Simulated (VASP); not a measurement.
Write the native input for VASP 6.6.1 that does the following.

```
Task                   : single point
Functional             : PBE
Potentials or basis    : VASP PAW PBE potentials, release 64 (Ni_sv_GW)
Cutoff                 : 690 eV
k mesh                 : 12 × 12 × 7
Occupations            : fermi-dirac, width 0.05 eV
Spin                   : no spin polarisation
Dipole correction      : no
Further INCAR settings : ALGO = Normal; EDIFF = 1e-06; NBANDS = 25
```

The structure of Ni lies in POSCAR:

```
Ni
1.0
    2.4480228978      0.0000000000      0.0000000000
   -1.2240114489      2.1200500186      0.0000000000
    0.0000000000      0.0000000000      4.0728075700
Ni
2
Direct
    0.6666666667      0.3333333333      0.7500000000
    0.3333333333      0.6666666667      0.2500000000
```

This isn't the form of Ni at room conditions, which is fcc.

One way to write it, as run:

INCAR

```
PREC = Accurate ; ENCUT = 690
EDIFF = 1E-6 ; ISMEAR = -1
SIGMA = 0.05 ; LREAL = F
LASPH = T ; NELM = 120
ALGO = Normal ; ISIF = 2
LWAVE = F ; LCHARG = T
GGA = PE ; LELF = T
LVHAR = T ; NBANDS = 25
GGA_COMPAT = F
```

KPOINTS

```
regular mesh
0
Gamma
  12 12 7
```

Potentials or basis: VASP PAW PBE potentials, release 64 (Ni_sv_GW).

The run is started by

```console
$ cat potpaw_PBE.64/Ni_sv_GW/POTCAR > POTCAR
$ mpirun -np 1 vasp_std > vasp.out
```

It gave:

```yaml
Pressure: 4.8 GPa
Band_gap_on_the_k_mesh: zero (bands 18 and 19 overlap by 0.50 eV)
```

Caveat: the cell stands under pressure; the run has no spin polarisation.

Run time: 55 s on 1 thread of Intel(R) Xeon(R) Platinum 8175M CPU @ 2.50GHz (Skylake/Cascade Lake), with other jobs on the host, peak memory 0.2 GiB.
